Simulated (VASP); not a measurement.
# CdF in VASP: notebook, part 3 of 3

VASP 6.6.1.

**5. Single point, PBE (volume scaled by 1.06)**

The input, INCAR:

```
  PREC = Accurate
  ENCUT = 520
  EDIFF = 1E-6
  ISMEAR = -1
  SIGMA = 0.05
  LREAL = F
  LASPH = T
  NELM = 100
  ALGO = Normal
  ISIF = 2
  LWAVE = F
  LCHARG = F
  GGA = PE
  NBANDS = 16
```

The input, KPOINTS:

```
Automatic mesh
0
Gamma
  9 9 9
```

The input, POSCAR:

```
CdF
1.0
    0.0000000000      2.5808452404      2.5808452404
    2.5808452404      0.0000000000      2.5808452404
    2.5808452404      2.5808452404      0.0000000000
Cd F
1 1
Direct
    0.0000000000      0.0000000000      0.0000000000
    0.5000000000      0.5000000000      0.5000000000
```

Potentials or basis: VASP PAW PBE potentials, release 64 (Cd, F).

The run is started by

```console
$ cat potpaw_PBE.64/Cd/POTCAR potpaw_PBE.64/F/POTCAR > POTCAR
$ mpirun -np 1 vasp_std > vasp.out
```

OUTCAR:

```text
PREC = Accurate
   ENCUT = 520
   EDIFF = 1E-6
   ISMEAR = -1
   LREAL = F
   LASPH = T
   NELM = 100
   ISIF = 2
   GGA = PE

 ion  position               nearest neighbor table
   1  0.000  0.000  0.000-   2 2.58   2 2.58   2 2.58   2 2.58   2 2.58   2 2.58
   2  0.500  0.500  0.500-   1 2.58   1 2.58   1 2.58   1 2.58   1 2.58   1 2.58

  LATTYP: Found a face centered cubic cell.
 ALAT       =     5.1616904808

  Lattice vectors:

 A1 = (   0.0000000000,   2.5808452404,   2.5808452404)
 A2 = (   2.5808452404,   0.0000000000,   2.5808452404)
 A3 = (   2.5808452404,   2.5808452404,   0.0000000000)

Analysis of symmetry for initial positions (statically):
=====================================================================
 Subroutine PRICEL returns:
 Original cell was already a primitive cell.

 Routine SETGRP: Setting up the symmetry group for a
 face centered cubic supercell.

 Subroutine GETGRP returns: Found 48 space group operations
 (whereof 48 operations were pure point group operations)
 out of a pool of 48 trial point group operations.

The static configuration has the point symmetry O_h .

Analysis of symmetry for dynamics (positions and initial velocities):
=====================================================================
 Subroutine PRICEL returns:
 Original cell was already a primitive cell.

 Routine SETGRP: Setting up the symmetry group for a
 face centered cubic supercell.

 Subroutine GETGRP returns: Found 48 space group operations
 (whereof 48 operations were pure point group operations)
 out of a pool of 48 trial point group operations.

The dynamic configuration has the point symmetry O_h .

 Subroutine INISYM returns: Found 48 space group operations
 (whereof 48 operations are pure point group operations),
 and found     1 'primitive' translations

----------------------------------------------------------------------------------------

                                     Primitive cell

  volume of cell :      34.3808

  direct lattice vectors                    reciprocal lattice vectors
     0.000000000  2.580845240  2.580845240    -0.193734980  0.193734980  0.193734980
     2.580845240  0.000000000  2.580845240     0.193734980 -0.193734980  0.193734980
     2.580845240  2.580845240  0.000000000     0.193734980  0.193734980 -0.193734980

  length of vectors
     3.649866341  3.649866341  3.649866341     0.335558828  0.335558828  0.335558828

  position of ions in fractional coordinates (direct lattice)
     0.000000000  0.000000000  0.000000000
     0.500000000  0.500000000  0.500000000

  ion indices of the primitive-cell ions
   primitive index   ion index
                 1           1
                 2           2

----------------------------------------------------------------------------------------

 KPOINTS: Automatic mesh

Automatic generation of k-mesh.
 Grid dimensions read from file:
 generate k-points for:    9    9    9

 Generating k-lattice:

  Cartesian coordinates                     Fractional coordinates (reciprocal lattice)
    -0.021526109  0.021526109  0.021526109     0.111111111  0.000000000  0.000000000
     0.021526109 -0.021526109  0.021526109     0.000000000  0.111111111  0.000000000
     0.021526109  0.021526109 -0.021526109     0.000000000  0.000000000  0.111111111

  Length of vectors
     0.037284314  0.037284314  0.037284314

  Shift w.r.t. Gamma in fractional coordinates (k-lattice)
     0.000000000  0.000000000  0.000000000

 Subroutine IBZKPT returns following result:
 ===========================================

 Found     35 irreducible k-points:

 Following reciprocal coordinates:
            Coordinates               Weight
  0.000000  0.000000  0.000000      1.000000
  0.111111  0.000000  0.000000      8.000000
  0.222222  0.000000  0.000000      8.000000
  0.333333  0.000000  0.000000      8.000000
  0.444444  0.000000  0.000000      8.000000
  0.111111  0.111111  0.000000      6.000000
[... 16 lines left out ...]
 -0.333333  0.333333  0.000000     12.000000
  0.444444  0.444444  0.000000      6.000000
 [... further k-points ...]
   k-points           NKPTS =     35   k-points in BZ     NKDIM =     35   number of bands    NBANDS=     16
   number of dos      NEDOS =    301   number of ions     NIONS =      2
   total plane-waves  NPLWV =  21952
   dimension x,y,z NGX =    28 NGY =   28 NGZ =   28
   dimension x,y,z NGXF=    56 NGYF=   56 NGZF=   56
   ions per type =               1   1
   NGX,Y,Z   is equivalent  to a cutoff of  12.75, 12.75, 12.75 a.u.
   NGXF,Y,Z  is equivalent  to a cutoff of  25.51, 25.51, 25.51 a.u.
 SYSTEM =  unknown system
   PREC   = accura    normal or accurate (medium, high low for compatibility)
   ISTART =      0    job   : 0-new  1-cont  2-samecut
   ICHARG =      2    charge: 1-file 2-atom 10-const
   ISPIN  =      1    spin polarized calculation?
   LNONCOLLINEAR =      F non collinear calculations
   LSORBIT =      F    spin-orbit coupling
   LASPH  =      T    aspherical Exc in radial PAW
   ENCUT  =  520.0 eV  38.22 Ry    6.18 a.u.   6.79  6.79  6.79*2*pi/ulx,y,z
   NELM   =    100;   NELMIN=  2; NELMDL= -5     # of ELM steps
   EDIFF  = 0.1E-05   stopping-criterion for ELM
   LREAL  =      F    real-space projection
   EDIFFG = 0.1E-04   stopping-criterion for IOM
   NSW    =      0    number of steps for IOM
   IBRION =     -1    ionic relax: 0-MD 1-quasi-New 2-CG
   NFREE  =      0    steps in history (QN), initial steepest desc. (CG)
   ISIF   =      2    stress and relaxation
   ISYM   =      2    0-nonsym 1-usesym 2-fastsym
   POTIM  = 0.5000    time-step for ionic-motion
   TEBEG  =    0.0;   TEEND  =   0.0 temperature during run
   PSTRESS=    0.0 pullay stress
   NELECT =      19.0000    total number of electrons
   NUPDOWN=      -1.0000    fix difference up-down
   EMIN   =  10.00;   EMAX   =-10.00  energy-range for DOS
   EFERMI =   0.00;   METHOD = LEGACY
   ISMEAR =    -1;   SIGMA  =   0.05  broadening in eV -4-tet -1-fermi 0-gaus
   EFERMI_NEDOS =   21; number of points for ismear=-14 and -15
   IALGO  =     38    algorithm
   IMIX   =      4    mixing-type and parameters
     AMIX     =   0.40;   BMIX     =  1.00
     AMIX_MAG =   1.60;   BMIX_MAG =  1.00
  volume/ion in A,a.u.               =      17.19       116.01
  Fermi-wavevector in a.u.,A,eV,Ry     =   1.343448  2.538748 24.556495  1.804851
  Thomas-Fermi vector in A             =   2.471521
   LORBIT       =      0    0 simple, 1 ext, 2 COOP (PROOUT), +10 PAW based schemes
   GGA     = PE    functional components
   LHFCALC =     F    Hartree Fock is set to
   AEXX    =    0.0000 exact exchange contribution
   IVDW    =     0    specifies the selected vdW correction
   LEPSILON=     F    determine dielectric tensor
   LRPA    =     F    only Hartree local field effects (RPA)
 non-spin polarized calculation
  energy-cutoff  :      520.00
  volume of cell :       34.38
 maximum number of plane-waves:       944
   NGX = 13   NGY = 13   NGZ = 13

 number of electron      19.0000005 magnetization

 Free energy of the ion-electron system (eV)
  ---------------------------------------------------
  ext. energy  EPLUGINS =         0.00000000
  ---------------------------------------------------
  free energy    TOTEN  =        -5.08472392 eV

  energy without entropy =       -5.08264551  energy(sigma->0) =       -5.08368471

 E-fermi :   2.3835     XC(G=0): -10.1401

 val. band max:        2.2127174793   @ k =   0.4444   0.4444   0.0000
 cond. band min:       2.4388619704   @ k =   0.4444   0.0000   0.0000
 fundamental gap:      0.2261444911
 Fermi energy:         2.3835165551

 k-point     1 :       0.0000    0.0000    0.0000
  band No.  band energies     occupation
      1     -21.8857      2.00000
      2      -6.6500      2.00000
      3      -6.6500      2.00000
      4      -6.6500      2.00000
      5      -6.4842      2.00000
      6      -6.4842      2.00000
[... 8 lines left out ...]
     15      14.9945      0.00000
     16      14.9945      0.00000

 k-point     2 :       0.1111    0.0000    0.0000
  band No.  band energies     occupation
      1     -21.8714      2.00000
      2      -6.6704      2.00000
      3      -6.6405      2.00000
      4      -6.6405      2.00000
      5      -6.5255      2.00000
      6      -6.5255      2.00000
[... 8 lines left out ...]
     15      15.7261      0.00000
     16      15.7261      0.00000
[... 387 lines left out ...]
      5      -6.4460      2.00000
      6      -6.3872      2.00000
[... 8 lines left out ...]
     15      18.6615      0.00000
     16      19.6001      0.00000

 k-point    24 :       0.4444    0.4444    0.0000
  band No.  band energies     occupation
      1     -21.7695      2.00000
      2      -6.8561      2.00000
      3      -6.5006      2.00000
      4      -6.3554      2.00000
      5      -6.3255      2.00000
      6      -6.3255      2.00000
[... 8 lines left out ...]
     15      16.9464      0.00000
     16      22.8255      0.00000

 [... further k-points ...]
[... 5 lines left out ...]
  --------------------------------------------------------------------------------------
  -------------------------------------------------------------------------------------
  Total        0.1374134      0.1374134      0.1374134      0.0000000      0.0000000      0.0000000
  in kB        6.4035946      6.4035946      6.4035946      0.0000000      0.0000000      0.0000000
  external PRESSURE =       6.4035946 kB  Pullay stress =       0.0000000 kB

 VOLUME and BASIS-vectors are now :
 -----------------------------------------------------------------------------
  energy-cutoff  :      520.00
  volume of cell :       34.38
      direct lattice vectors                 reciprocal lattice vectors
     0.000000000  2.580845240  2.580845240    -0.193734980  0.193734980  0.193734980
     2.580845240  0.000000000  2.580845240     0.193734980 -0.193734980  0.193734980
     2.580845240  2.580845240  0.000000000     0.193734980  0.193734980 -0.193734980

 POSITION                                       TOTAL-FORCE (eV/Angst)
 -----------------------------------------------------------------------------------
      0.00000      0.00000      0.00000        -0.000000      0.000000     -0.000000
      2.58085      2.58085      2.58085         0.000000     -0.000000      0.000000
 -----------------------------------------------------------------------------------
    total drift:                                0.000000      0.000000      0.000000

  FREE ENERGIE OF THE ION-ELECTRON SYSTEM (eV)
  ---------------------------------------------------
  free  energy   TOTEN  =        -5.0847239156 eV

  energy  without entropy=       -5.0826455119  energy(sigma->0) =       -5.08368471
```

OSZICAR:

```text
N       E                     dE             d eps       ncg     rms          rms(c)
DAV:   1     0.117510209850E+03    0.11751E+03   -0.10664E+04  1216   0.114E+03
DAV:   2    -0.284742397181E+01   -0.12036E+03   -0.11219E+03  1272   0.291E+02
DAV:   3    -0.621948363444E+01   -0.33721E+01   -0.33674E+01  1328   0.535E+01
DAV:   4    -0.622807005563E+01   -0.85864E-02   -0.85863E-02  1432   0.261E+00
DAV:   5    -0.622810073037E+01   -0.30675E-04   -0.30675E-04  1328   0.133E-01    0.624E+00
DAV:   6    -0.510969678537E+01    0.11184E+01   -0.28736E+00  1368   0.339E+01    0.368E+00
DAV:   7    -0.510923369570E+01    0.46309E-03   -0.50236E-01  1152   0.642E+00    0.205E+00
DAV:   8    -0.509231415745E+01    0.16920E-01   -0.13878E-01  1152   0.333E+00    0.727E-01
DAV:   9    -0.508453825766E+01    0.77759E-02   -0.24777E-02  1224   0.146E+00    0.116E-01
DAV:  10    -0.508470644649E+01   -0.16819E-03   -0.16241E-03  1216   0.444E-01    0.762E-02
DAV:  11    -0.508477094112E+01   -0.64495E-04   -0.51010E-04  1224   0.203E-01    0.676E-02
DAV:  12    -0.508472393065E+01    0.47010E-04   -0.16292E-04  1144   0.125E-01    0.112E-02
DAV:  13    -0.508472406616E+01   -0.13551E-06   -0.11172E-05  1240   0.254E-02    0.449E-03
DAV:  14    -0.508472391565E+01    0.15051E-06   -0.15659E-07   752   0.373E-03
   1 F= -.50847239E+01 E0= -.50836847E+01  d E =-.207840E-02
```

Wall time 16 s (1 thread of Intel Xeon Platinum 8488C (Sapphire Rapids), shared host); peak memory 0.16 GiB.

Results:

* Free energy: -5.0847 eV
* Pressure: 0.6 GPa

Caveat: an odd number of electrons without spin polarisation forces a metal; a magnetic or distorted state may lie lower.

**6. Single point, PBE (atoms moved at random)**

The input, INCAR:

```
PREC = Accurate ; ENCUT = 520
EDIFF = 1E-7 ; ISMEAR = -1
SIGMA = 0.05 ; LREAL = F
LASPH = T ; NELM = 60
ALGO = Normal ; ISIF = 2
LWAVE = F ; LCHARG = F
GGA = PE ; NBANDS = 16
```

KPOINTS is that of step 5.

The input, POSCAR:

```
CdF
1.0
    0.0000000000      2.5312012400      2.5312012400
    2.5312012400      0.0000000000      2.5312012400
    2.5312012400      2.5312012400      0.0000000000
Cd F
1 1
Direct
    0.0002720000      0.0010810000      0.0009430000
    0.4908510000      0.4975600000      0.5183100000
```

Potentials or basis: VASP PAW PBE potentials, release 64 (Cd, F).

The run is started by

```console
$ cat potpaw_PBE.64/Cd/POTCAR potpaw_PBE.64/F/POTCAR > POTCAR
$ mpirun -np 1 vasp_std > vasp.out
```

It took 1.9 min on 1 thread of Intel Xeon Platinum 8488C (Sapphire Rapids), shared host; peak memory 0.31 GiB.

It converged, with:

```
Free energy   : -5.0509 eV
Pressure      : 4.6 GPa
Largest force : 0.041 eV/Å
```

Forces on the atoms (eV/Å):
```
Cd   0.028  0.015 -0.026
F   -0.028 -0.015  0.026
```

Levels at points of the mesh, in eV from the Fermi level:
```
           k point  band 5  band 6  band 7  band 8  band 9  band 10  band 11  band 12  band 13  band 14
(0.00, 0.00, 0.00)   -9.00   -9.00   -5.89   -5.89   -5.89    -4.83    11.54    12.10    12.13    12.15
```

Caveat: the cell differs from its parent crystal (atoms moved at random); an odd number of electrons without spin polarisation forces a metal; a magnetic or distorted state may lie lower.

**7. Overview**

| cell | gap on the mesh (eV) | pressure (GPa) |
| --- | --- | --- |
| a = 3.580 Å, angles 60.0°, 2 atoms | none | 4.6 |
| a = 3.603 Å, angles 60.0°, 2 atoms | none | 3.1 |
| a = 3.627 Å, angles 60.0°, 2 atoms | none | 1.8 |
| a = 3.650 Å, angles 60.0°, 2 atoms | none | 0.6 |

Alike in all rows: task single point; level PBE; potentials or basis VASP PAW PBE potentials, release 64 (Cd, F); no spin polarisation; k mesh 9 × 9 × 9; cutoff (eV) 520; smearing fermi-dirac 0.05 eV.

Caveats: an odd number of electrons without spin polarisation forces a metal; a magnetic or distorted state may lie lower.

Absolute energies hang on the potentials; compare differences alone.
